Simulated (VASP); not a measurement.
Set up this calculation in VASP 6.6.1, as the native input.

```yaml
Task: single point
Functional: PBE
Potentials_or_basis: VASP PAW PBE potentials, release 64 (Mo_sv, Te)
Cutoff: 520 eV
k_mesh: 12 × 12 × 1
Occupations: fermi-dirac, width 0.02 eV
Spin: no spin polarisation
Dipole_correction: yes
Further_INCAR_settings: ALGO = Normal; EDIFF = 1e-07; NBANDS = 20
```

The structure of Te2Mo lies in POSCAR:

```
Te2Mo
1.0
    3.6682019942      0.0000000000      0.0000000000
   -1.8341009971      3.1767561132      0.0000000000
    0.0000000000      0.0000000000     31.5341825584
Mo Te
1 2
Direct
    0.3333333333      0.6666666667      0.2854045759
    0.6666666667      0.3333333333      0.3409950233
    0.6666666667      0.3333333333      0.2298141285
```

This cell differs from its parent crystal: strain +3.0%.

These files were run (other wordings do the same):

INCAR

```
  ALGO = Normal
  DIPOL = 0.5 0.5 0.285
  EDIFF = 1E-7
  ENCUT = 520
  GGA = PE
  IDIPOL = 3
  ISIF = 2
  ISMEAR = -1
  LASPH = T
  LCHARG = F
  LDIPOL = T
  LREAL = F
  LWAVE = F
  NBANDS = 20
  NELM = 80
  PREC = Accurate
  SIGMA = 0.02
```

KPOINTS

```
k-points
0
Gamma
  12 12 1
```

Potentials or basis: VASP PAW PBE potentials, release 64 (Mo_sv, Te).

The run is started by

```console
$ cat potpaw_PBE.64/Mo_sv/POTCAR potpaw_PBE.64/Te/POTCAR > POTCAR
$ mpirun -np 1 vasp_std > vasp.out
```

Results of the run:

```
Largest force          : 0.218 eV/Å
Band gap on the k mesh : 0.84 eV, direct
```

Caveat: the cell differs from its parent crystal (strain +3.0%); spin-orbit coupling is left out, which moves the levels of the heavy elements.

Wall time 2.2 min on 1 thread of Intel(R) Xeon(R) 6975P-C (Granite Rapids), on a shared host, peak memory 0.52 GiB.
